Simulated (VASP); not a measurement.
Input of a VASP 6.6.1 run:

The input INCAR:

```
ALGO     = Normal         # electronic algorithm
EDIFF    = 1E-6           # SCF threshold, eV
ENCUT    = 520            # plane-wave cutoff, eV
GGA      = PS             # functional
ISIF     = 2              # what is computed and relaxed
ISMEAR   = 0              # smearing method
LASPH    = T              # aspherical terms in the spheres
LCHARG   = F              # write CHGCAR
LREAL    = F              # projectors in reciprocal space
LWAVE    = F              # write WAVECAR
NBANDS   = 41             # bands
NELM     = 100            # most SCF steps
PREC     = Accurate       # precision mode
SIGMA    = 0.05           # smearing width, eV
```

The input KPOINTS:

```
k-points
0
Gamma
  6 6 6
```

Contents of POSCAR:

```
AlGa3N4
1.0
    4.4676279261      0.0000000000      0.0000000000
    0.0000000000      4.4676279261      0.0000000000
    0.0000000000      0.0000000000      4.4676279261
Al Ga N
1 3 4
Direct
    0.0000000000      0.0000000000      0.0000000000
    0.4841726573      0.5158273427      0.0000000000
    0.4841726573      0.0158273427      0.5000000000
   -0.0158273427      0.5158273427      0.5000000000
    0.7550309220      0.7550309220      0.2449690780
    0.7550309220      0.2449690780      0.7550309220
    0.2449690780      0.7550309220      0.7550309220
    0.2449690780      0.2449690780      0.2449690780
```

Potentials or basis: VASP PAW PBE potentials, release 64 (Al, Ga_d, N).

Run with:

```bash
$ cat potpaw_PBE.64/Al/POTCAR potpaw_PBE.64/Ga_d/POTCAR potpaw_PBE.64/N/POTCAR > POTCAR
$ mpirun -np 1 vasp_std > vasp.out
```

Q: Estimate the largest force.

A: 1.721 eV/Å.

Q: Estimate the pressure.

A: 0.6 GPa.

Q: Predict the band gap on the k mesh.

A: 2.11 eV.

Forces in eV/Å, atoms in the order of the input:
```
Al  -0.389  0.389  0.009
Ga   1.202 -1.202  0.263
Ga   1.198 -0.597  0.262
Ga   0.597 -1.198  0.262
N   -0.799  0.782 -0.244
N   -0.423  0.423  0.136
N   -0.604  0.604 -0.443
N   -0.782  0.799 -0.244
```

Caveat: the cell differs from its parent crystal (all Ga atoms moved -0.100 Å, as atom 2 along Cartesian [1 -1 0]); the PAW data sets were made with another functional, which shifts forces and pressure a little.

Run time: the PBEsol single point behind this (8 atoms in its input) took 6.3 min (wall time) on one MPI rank of virtual AMD Turin. The host was shared with other jobs, which can slow a run.
